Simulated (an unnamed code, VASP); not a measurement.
## Two plane-wave programs on Yb

```xyz
2
Lattice="3.6152 0.0000 0.0000 -1.8076 3.1308 0.0000 0.0000 0.0000 5.9313" Properties=species:S:1:pos:R:3 pbc="T T T"
Yb    0.0000    2.0872    1.4828
Yb    1.8076    1.0436    4.4485
```

Alike in both runs: task single point; functional PBEsol; k mesh 12 × 12 × 6; occupations fermi-dirac, width 0.1 eV; no spin polarisation.

|  | VASP | unnamed code |
| --- | --- | --- |
| version | VASP 6.6.1 | unnamed code |
| potentials or method | VASP PAW PBE potentials, release 64 (Yb) | plane waves (420 eV) with PAW, scalar-relativistic |
| plane-wave cutoff (eV) | 520 | 420 |
| valence electrons in the cell | 48 | 48 |

```csv
,VASP,unnamed code,unnamed code less VASP
pressure (GPa),-0.8,-0.7,+0.07
```

VASP's potentials were made for PBE, not for PBEsol, and the unnamed code warns of the same on its side. The functional is the same, so the differences come from potentials, cutoffs and numerics.

Neither program's run includes spin-orbit coupling.

Time and hardware:

|  | VASP | unnamed code |
| --- | --- | --- |
| wall time | not given | 7.3 s |
| run on | 1 core | 2 threads |
| processor | Intel Xeon 8259CL | Arm Neoverse V1 |
| launch command | `mpirun -np 1 vasp_std > vasp.out` | not recorded |

Each run was timed once on a host shared with other jobs, which can slow it. A time includes anything else that the run computed. The unnamed code was a development build.
